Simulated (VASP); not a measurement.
# Mn: single point with revPBE

The system is Mn.

```
CELL_PARAMETERS angstrom
-1.37888 1.67751 1.22993
1.67751 -1.37888 1.22993
2.81084 2.81084 -0.68299
ATOMIC_POSITIONS crystal
Mn 0.04169 0.95831 0.00000
Mn 0.70831 0.29169 0.50000
```

| Property | Result |
| --- | --- |
| Program | VASP 6.6.1 |
| Task | single point |
| Functional | revPBE |
| Potentials or basis | VASP PAW PBE potentials, release 64 (Mn_pv) |
| Cutoff | 520 eV |
| k mesh | 14 × 14 × 10 |
| Occupations | fermi-dirac, width 0.1 eV |
| Spin | no spin polarisation |

* Pressure: 0.0 GPa
* Band gap on the k mesh: zero (band 13 reaches 11.40 eV, above the bottom of band 14 at 9.28 eV)

Stress tensor (GPa, compression positive):
```
-0.02 -0.06  0.02
-0.06 -0.02  0.02
 0.02  0.02  0.01
```

Levels at points of the mesh, in eV from the Fermi level:
```tsv
k point	band 9	band 10	band 11	band 12	band 13	band 14	band 15	band 16	band 17	band 18
(0.00, 0.00, 0.00)	-0.94	-0.93	-0.93	-0.47	-0.47	0.04	0.04	0.71	1.58	1.58
(0.50, 0.00, 0.00)	-3.61	-1.36	-1.14	-0.91	-0.41	1.77	1.92	1.98	3.51	5.58
(0.00, 0.50, 0.00)	-3.61	-1.36	-1.14	-0.91	-0.41	1.77	1.92	1.98	3.51	5.58
(0.50, 0.50, 0.00)	-3.62	-1.36	-1.14	-0.91	-0.41	1.77	1.92	1.98	3.51	5.58
(0.00, 0.00, 0.50)	-1.50	-1.50	-1.01	-1.01	-1.01	-1.01	1.16	1.16	1.16	1.16
(0.50, 0.00, 0.50)	-2.59	-2.59	0.18	0.18	0.82	0.82	1.89	1.89	3.11	3.11
(0.00, 0.50, 0.50)	-2.59	-2.59	0.18	0.18	0.82	0.82	1.89	1.89	3.11	3.11
(0.50, 0.50, 0.50)	-2.59	-2.59	0.18	0.18	0.82	0.82	1.89	1.89	3.12	3.12
```

Wall time 3.1 min on 1 thread of Intel(R) Xeon(R) 6975P-C (Granite Rapids), on a shared host, peak memory 0.41 GiB.

Caveat: the PAW data sets were made with another functional, which shifts forces and pressure a little; the run has no spin polarisation. Spin polarisation is off, so any magnetic state and its effect on volume and gap are missing.
